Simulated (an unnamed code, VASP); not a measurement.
# Cu in VASP and in the unnamed code

```
Cu
1.0
    -1.47326    1.47326    1.38198
     1.47326   -1.47326    1.38198
     2.94652    2.94652    0.00000
Cu
2
Direct
  0.10559 0.89441 0.00000
  0.39441 0.60559 0.50000
```

Change from the starting cell: mode 1 frozen in at -0.440 Å and mode 5 at +0.000 Å (largest displacements).

Alike in both runs: task single point; functional PBE; k mesh 20 × 20 × 12; occupations gaussian, width 0.15 eV; no spin polarisation.

```csv
,VASP,unnamed code
version,VASP 6.6.1,unnamed code
potentials or method,"VASP PAW PBE potentials, release 64 (Cu)","scalar-relativistic, plane waves, PAW"
plane-wave cutoff (eV),520,520
valence electrons in the cell,22,38
```

The unnamed code gave:

- gap on the k mesh at the Fermi level (eV): none
- pressure (GPa): 2.4
- traceless stress, the component that is largest in VASP (GPa): -8.62
- rms of the force components (eV/Å): 0.324

**Question.** What did VASP give for the same quantities?

**Answer.** gap on the k mesh at the Fermi level (eV): none; pressure (GPa): 3.8; traceless stress, the component that is largest in VASP (GPa): -8.64; rms of the force components (eV/Å): 0.325.

Atom by atom the forces differ by 0.002 eV/Å (rms over components). A gap of «none» marks a metal or a gap that the smearing closes. The functional is the same, so the differences come from potentials, cutoffs and numerics. VASP's potentials hold 22 valence electrons a cell and the unnamed code's 38, so a difference there can come from the potentials and not from the codes.

How long it took:

|  | VASP | unnamed code |
| --- | --- | --- |
| wall time | not given | 29 s |
| run on | 1 core | 2 threads |
| processor | AMD EPYC 7R13 (Zen 3) | Arm Neoverse N1 |
| launch command | `mpirun -np 1 vasp_std > vasp.out` | `dft run input.yaml --threads 2 --pin off --max-ram 4096MiB --backend cpu --events-out ev --progress --plain --runs-dir out` |

Each time is that of a single run on a host shared with other jobs, which can slow it. A time includes anything else that the run computed. The unnamed code was a development build.
